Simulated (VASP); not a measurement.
# Fe (R-3m) in VASP: single point with PBE

Aim: the single point of Fe with PBE.

Program: VASP 6.6.1. These are calculated values, not measurements. Logs are shortened: lines on timing, memory, paths and dates and some standing lists are left out, and cuts for length are marked.

## 1. The cell of the first run

Symmetry: R-3m, No. 166, trigonal system. Conventional cell: a = 3.988 Å, b = 3.988 Å, c = 4.884 Å, α = 90.00°, β = 90.00°, γ = 120.00°. Within 3.0 Å of Fe (site symmetry 3m) lie 14 Fe at 2.27 to 2.82 Å.

## 2. Single point, PBE, collinear spin, ferromagnetic start

Input file INCAR:

```
PREC = Accurate
ENCUT = 600
EDIFF = 1E-6
ISMEAR = -1
SIGMA = 0.15
LREAL = False
LASPH = True
NELM = 200
ALGO = Normal
ISIF = 2
LWAVE = False
LCHARG = False
ISPIN = 2
MAGMOM = 2.5 2.5
LORBIT = 11
LMAXMIX = 4
GGA = PE
NBANDS = 19
GGA_COMPAT = False
```

Input file KPOINTS:

```
regular mesh
0
Gamma
  4 4 4
```

Input file POSCAR:

```
Fe
1.0
    2.8200000000      0.0000000000      0.0000000000
    0.0000000000      2.8200000000      0.0000000000
    0.0000000000      0.0000000000      2.8200000000
Fe
2
Direct
    0.0000000000      0.0000000000      0.0000000000
    0.4651183535      0.4651183535      0.4651183535
```

Potentials or basis: VASP PAW PBE potentials, release 64 (Fe).

Command:

```bash
$ cat potpaw_PBE.64/Fe/POTCAR > POTCAR
$ mpirun -np 1 vasp_std > vasp.out
```

OUTCAR:

```text
PREC = Accurate
   ENCUT = 600
   EDIFF = 1E-6
   ISMEAR = -1
   LREAL = False
   LASPH = True
   NELM = 200
   ISIF = 2
   ISPIN = 2
   LORBIT = 11
   GGA = PE

 ion  position               nearest neighbor table
   1  0.000  0.000  0.000-   2 2.27   2 2.39   2 2.39   2 2.39   2 2.50   2 2.50   2 2.50   2 2.61

   2  0.465  0.465  0.465-   1 2.27   1 2.39   1 2.39   1 2.39   1 2.50   1 2.50   1 2.50   1 2.61

  LATTYP: Found a simple cubic cell.
 ALAT       =     2.8200000000

  Lattice vectors:

 A1 = (   2.8200000000,   0.0000000000,   0.0000000000)
 A2 = (   0.0000000000,   2.8200000000,   0.0000000000)
 A3 = (   0.0000000000,   0.0000000000,   2.8200000000)

Analysis of symmetry for initial positions (statically):
=====================================================================
 Subroutine PRICEL returns:
 Original cell was already a primitive cell.

 Routine SETGRP: Setting up the symmetry group for a
 simple cubic supercell.

 Subroutine GETGRP returns: Found 12 space group operations
 (whereof  6 operations were pure point group operations)
 out of a pool of 48 trial point group operations.

The static configuration has the point symmetry C_3v.
 The point group associated with its full space group is D_3d.

Analysis of symmetry for dynamics (positions and initial velocities):
=====================================================================
 Subroutine PRICEL returns:
 Original cell was already a primitive cell.

 Routine SETGRP: Setting up the symmetry group for a
 simple cubic supercell.

 Subroutine GETGRP returns: Found 12 space group operations
 (whereof  6 operations were pure point group operations)
 out of a pool of 48 trial point group operations.

The dynamic configuration has the point symmetry C_3v.
 The point group associated with its full space group is D_3d.

Analysis of structural, dynamic, and magnetic symmetry:
=====================================================================
 Subroutine PRICEL returns:
 Original cell was already a primitive cell.

 Routine SETGRP: Setting up the symmetry group for a
 simple cubic supercell.

 Subroutine GETGRP returns: Found 12 space group operations
 (whereof  6 operations were pure point group operations)
 out of a pool of 48 trial point group operations.

The overall configuration has the point symmetry C_3v.
 The point group associated with its full space group is D_3d.

 Subroutine INISYM returns: Found 12 space group operations
 (whereof  6 operations are pure point group operations),
 and found     1 'primitive' translations

----------------------------------------------------------------------------------------

                                     Primitive cell

  volume of cell :      22.4258

  direct lattice vectors                    reciprocal lattice vectors
     2.820000000  0.000000000  0.000000000     0.354609929  0.000000000  0.000000000
     0.000000000  2.820000000  0.000000000     0.000000000  0.354609929  0.000000000
     0.000000000  0.000000000  2.820000000     0.000000000  0.000000000  0.354609929

  length of vectors
     2.820000000  2.820000000  2.820000000     0.354609929  0.354609929  0.354609929

  position of ions in fractional coordinates (direct lattice)
     0.000000000  0.000000000  0.000000000
     0.465118354  0.465118354  0.465118354

  ion indices of the primitive-cell ions
   primitive index   ion index
                 1           1
                 2           2

----------------------------------------------------------------------------------------

 KPOINTS: regular mesh

Automatic generation of k-mesh.
 Grid dimensions read from file:
 generate k-points for:    4    4    4

 Generating k-lattice:

  Cartesian coordinates                     Fractional coordinates (reciprocal lattice)
     0.088652482  0.000000000  0.000000000     0.250000000  0.000000000  0.000000000
     0.000000000  0.088652482  0.000000000     0.000000000  0.250000000  0.000000000
     0.000000000  0.000000000  0.088652482     0.000000000  0.000000000  0.250000000

  Length of vectors
     0.088652482  0.088652482  0.088652482

  Shift w.r.t. Gamma in fractional coordinates (k-lattice)
     0.000000000  0.000000000  0.000000000

 Subroutine IBZKPT returns following result:
 ===========================================

 Found     13 irreducible k-points:

 Following reciprocal coordinates:
            Coordinates               Weight
  0.000000  0.000000  0.000000      1.000000
  0.250000  0.000000  0.000000      6.000000
  0.500000  0.000000  0.000000      3.000000
  0.250000  0.250000  0.000000      6.000000
 -0.250000  0.250000  0.000000      6.000000
  0.500000  0.250000  0.000000     12.000000
  0.500000  0.500000  0.000000      3.000000
  0.250000  0.250000  0.250000      2.000000
 -0.250000  0.250000  0.250000      6.000000
  0.500000  0.250000  0.250000      6.000000
 -0.250000  0.500000  0.250000      6.000000
  0.500000  0.500000  0.250000      6.000000
  0.500000  0.500000  0.500000      1.000000
   k-points           NKPTS =     13   k-points in BZ     NKDIM =     13   number of bands    NBANDS=     19
   number of dos      NEDOS =    301   number of ions     NIONS =      2
   total plane-waves  NPLWV =  13824
   dimension x,y,z NGX =    24 NGY =   24 NGZ =   24
   dimension x,y,z NGXF=    48 NGYF=   48 NGZF=   48
   ions per type =               2
   NGX,Y,Z   is equivalent  to a cutoff of  14.15, 14.15, 14.15 a.u.
   NGXF,Y,Z  is equivalent  to a cutoff of  28.30, 28.30, 28.30 a.u.
 SYSTEM =  unknown system
   PREC   = accura    normal or accurate (medium, high low for compatibility)
   ISTART =      0    job   : 0-new  1-cont  2-samecut
   ICHARG =      2    charge: 1-file 2-atom 10-const
   ISPIN  =      2    spin polarized calculation?
   LNONCOLLINEAR =      F non collinear calculations
   LSORBIT =      F    spin-orbit coupling
   LASPH  =      T    aspherical Exc in radial PAW
   ENCUT  =  600.0 eV  44.10 Ry    6.64 a.u.   5.63  5.63  5.63*2*pi/ulx,y,z
   NELM   =    200;   NELMIN=  2; NELMDL= -5     # of ELM steps
   EDIFF  = 0.1E-05   stopping-criterion for ELM
   LREAL  =      F    real-space projection
   EDIFFG = 0.1E-04   stopping-criterion for IOM
   NSW    =      0    number of steps for IOM
   IBRION =     -1    ionic relax: 0-MD 1-quasi-New 2-CG
   NFREE  =      0    steps in history (QN), initial steepest desc. (CG)
   ISIF   =      2    stress and relaxation
   ISYM   =      2    0-nonsym 1-usesym 2-fastsym
   POTIM  = 0.5000    time-step for ionic-motion
   TEBEG  =    0.0;   TEEND  =   0.0 temperature during run
   PSTRESS=    0.0 pullay stress
   NELECT =      16.0000    total number of electrons
   NUPDOWN=      -1.0000    fix difference up-down
   EMIN   =  10.00;   EMAX   =-10.00  energy-range for DOS
   EFERMI =   0.00;   METHOD = LEGACY
   ISMEAR =    -1;   SIGMA  =   0.15  broadening in eV -4-tet -1-fermi 0-gaus
   EFERMI_NEDOS =   21; number of points for ismear=-14 and -15
   IALGO  =     38    algorithm
   IMIX   =      4    mixing-type and parameters
     AMIX     =   0.40;   BMIX     =  1.00
     AMIX_MAG =   1.60;   BMIX_MAG =  1.00
  volume/ion in A,a.u.               =      11.21        75.67
  Fermi-wavevector in a.u.,A,eV,Ry     =   1.462847  2.764381 29.115417  2.139923
  Thomas-Fermi vector in A             =   2.579012
   LORBIT       =     11    0 simple, 1 ext, 2 COOP (PROOUT), +10 PAW based schemes
   GGA     = PE    functional components
   LHFCALC =     F    Hartree Fock is set to
   AEXX    =    0.0000 exact exchange contribution
   IVDW    =     0    specifies the selected vdW correction
   LEPSILON=     F    determine dielectric tensor
   LRPA    =     F    only Hartree local field effects (RPA)
 spin polarized calculation
  energy-cutoff  :      600.00
  volume of cell :       22.43
 maximum number of plane-waves:       768
 NGX is ok and might be reduce to    24

 number of electron      16.0000006 magnetization       4.0116612

 Free energy of the ion-electron system (eV)
  ---------------------------------------------------
  ext. energy  EPLUGINS =         0.00000000
  ---------------------------------------------------
  free energy    TOTEN  =       -16.36571249 eV

  energy without entropy =      -16.20259142  energy(sigma->0) =      -16.28415196

 E-fermi :   6.1883     XC(G=0): -13.1754

 val. band max:        6.1719086927   @ k =   0.5000   0.2500   0.0000
 cond. band min:       6.2625821109   @ k =   0.2500   0.2500   0.2500
 fundamental gap:      0.0906734182
 Fermi energy:         6.1882626832

 spin component 1

 k-point     1 :       0.0000    0.0000    0.0000
  band No.  band energies     occupation
      1      -2.5273      1.00000
      2       1.1167      1.00000
      3       1.1167      1.00000
      4       3.6767      1.00000
      5       3.8232      1.00000
      6       3.8232      1.00000
[... 11 lines left out ...]
     18      31.0922      0.00000
     19      31.3233      0.00000

 k-point     2 :       0.2500    0.0000    0.0000
  band No.  band energies     occupation
      1      -1.2749      1.00000
      2       1.5875      1.00000
      3       1.6086      1.00000
      4       3.7135      1.00000
      5       3.8683      1.00000
      6       4.0629      1.00000
[... 11 lines left out ...]
     18      29.0061      0.00000
     19      29.0382      0.00000

 k-point     3 :       0.5000    0.0000    0.0000
  band No.  band energies     occupation
      1       1.2441      1.00000
      2       1.3664      1.00000
      3       2.5644      1.00000
      4       3.1576      1.00000
      5       3.9904      1.00000
      6       4.1095      1.00000
[... 191 lines left out ...]
  band No.  band energies     occupation
      1       1.8481      1.00000
      2       1.8651      1.00000
      3       2.5785      1.00000
      4       2.5838      1.00000
      5       4.0012      1.00000
      6       4.0393      1.00000
[... 11 lines left out ...]
     18      21.3518      0.00000
     19      35.4968      0.00000

 k-point    13 :       0.5000    0.5000    0.5000
  band No.  band energies     occupation
      1       2.7429      1.00000
      2       2.7429      1.00000
      3       2.7524      1.00000
      4       2.8343      1.00000
      5       2.8343      1.00000
      6       2.9152      1.00000
[... 11 lines left out ...]
     18      17.3641      0.00000
     19      44.6768      0.00000
 Fermi energy:         6.1882626832

 spin component 2

 k-point     1 :       0.0000    0.0000    0.0000
  band No.  band energies     occupation
      1      -2.3741      1.00000
      2       2.8163      1.00000
      3       2.8164      1.00000
      4       5.3203      0.99694
      5       5.5719      0.98384
      6       5.5720      0.98383
[... 11 lines left out ...]
     18      30.8603      0.00000
     19      31.1095      0.00000

 k-point     2 :       0.2500    0.0000    0.0000
  band No.  band energies     occupation
      1      -1.1057      1.00000
      2       3.1186      1.00000
      3       3.3939      1.00000
      4       5.3403      0.99651
      5       5.5952      0.98118
      6       5.8133      0.92415
[... 11 lines left out ...]
     18      29.3251      0.00000
     19      29.3379      0.00000

 k-point     3 :       0.5000    0.0000    0.0000
  band No.  band energies     occupation
      1       1.7996      1.00000
      2       1.9074      1.00000
      3       4.5286      0.99998
      4       5.1080      0.99926
      5       5.5960      0.98108
      6       5.7590      0.94592
[... 192 lines left out ...]
      1       3.0592      1.00000
      2       3.0702      1.00000
      3       3.9897      1.00000
      4       4.0462      1.00000
      5       5.0393      0.99953
      6       5.0538      0.99948
[... 11 lines left out ...]
     18      21.9548      0.00000
     19      35.5759      0.00000

 k-point    13 :       0.5000    0.5000    0.5000
  band No.  band energies     occupation
      1       3.9408      1.00000
      2       3.9964      1.00000
      3       3.9965      1.00000
      4       4.1089      1.00000
      5       4.1090      1.00000
      6       4.1395      1.00000
[... 11 lines left out ...]
     18      18.1105      0.00000
     19      44.5324      0.00000

------------------------ aborting loop because EDIFF is reached ----------------------------------------

  FORCE on cell =-STRESS in cart. coord.  units (eV):
  Direction    XX          YY          ZZ          XY          YZ          ZX
  --------------------------------------------------------------------------------------
  -------------------------------------------------------------------------------------
  Total        0.3840319      0.3840319      0.3840319      0.0999612      0.0999612      0.0999612
  in kB       27.4366162     27.4366162     27.4366162      7.1415871      7.1415871      7.1415871
  external PRESSURE =      27.4366162 kB  Pullay stress =       0.0000000 kB

 VOLUME and BASIS-vectors are now :
 -----------------------------------------------------------------------------
  energy-cutoff  :      600.00
  volume of cell :       22.43
      direct lattice vectors                 reciprocal lattice vectors
     2.820000000  0.000000000  0.000000000     0.354609929  0.000000000  0.000000000
     0.000000000  2.820000000  0.000000000     0.000000000  0.354609929  0.000000000
     0.000000000  0.000000000  2.820000000     0.000000000  0.000000000  0.354609929

 POSITION                                       TOTAL-FORCE (eV/Angst)
 -----------------------------------------------------------------------------------
      0.00000      0.00000      0.00000        -0.724808     -0.724808     -0.724808
      1.31163      1.31163      1.31163         0.724808      0.724808      0.724808
 -----------------------------------------------------------------------------------
    total drift:                                0.000002      0.000002      0.000006

  FREE ENERGIE OF THE ION-ELECTRON SYSTEM (eV)
  ---------------------------------------------------
  free  energy   TOTEN  =       -16.3657124935 eV

  energy  without entropy=      -16.2025914197  energy(sigma->0) =      -16.28415196

 total charge

# of ion       s       p       d       tot
------------------------------------------
    1        0.495   0.536   6.295   7.326
    2        0.495   0.536   6.295   7.326
--------------------------------------------------
tot          0.990   1.072  12.589  14.651

 magnetization (x)

# of ion       s       p       d       tot
------------------------------------------
    1       -0.016  -0.050   2.064   1.998
    2       -0.016  -0.050   2.064   1.998
--------------------------------------------------
tot         -0.032  -0.100   4.128   3.996
```

It took 15 s on 1 thread of Intel Xeon 8481C, shared host; peak memory 0.15 GiB.

Results:

| Property | Result |
| --- | --- |
| Free energy | -16.3657 eV |
| Pressure | 2.7 GPa |
| Largest force | 1.255 eV/Å |
| Band gap on the k mesh | zero (filled and empty bands overlap) |
| Net moment | 4.01 μB per cell |
| Site moments | Fe +2.00 μB |
| Valence electrons inside the program's atomic spheres | Fe 7.33 |

Forces on the atoms (eV/Å):
```
Fe  -0.725 -0.725 -0.725
Fe   0.725  0.725  0.725
```

Stress tensor (GPa, compression positive):
```
2.74 0.71 0.71
0.71 2.74 0.71
0.71 0.71 2.74
```

Levels at points of the mesh, in eV from the Fermi level:
Spin up:
```csv
k point,band 7,band 8,band 9,band 10,band 11,band 12,band 13,band 14
"(0.00, 0.00, 0.00)",-1.22,-1.22,-0.02,-0.02,0.19,9.93,9.93,9.96
"(0.50, 0.00, 0.00)",-1.81,-1.76,-1.26,-0.76,-0.15,0.41,16.45,16.68
"(0.50, 0.50, 0.00)",-1.04,-0.94,0.30,0.30,0.35,0.49,7.23,7.34
"(0.50, 0.50, 0.50)",-0.97,-0.97,-0.94,-0.94,7.60,8.17,8.17,8.95
```
Spin down:
```
           k point  band 4  band 5  band 6  band 7  band 8  band 9
(0.00, 0.00, 0.00)   -0.87   -0.62   -0.62    1.33    1.33    1.97
(0.50, 0.00, 0.00)   -1.08   -0.59   -0.43   -0.06    0.12    0.57
(0.50, 0.50, 0.00)   -1.96    0.23    0.40    1.19    1.50    1.59
(0.50, 0.50, 0.50)   -2.08   -2.08   -2.05    1.68    1.68    1.71
```

Caveat: the k points lie up to 0.56 Å⁻¹ apart, too coarse for converged energies and pressures of a metal; forces of over 1 eV/Å act on the atoms, so gaps and moduli don't describe the material at rest.

The gap in the log of VASP goes by the Fermi energy; the results here count the filled bands.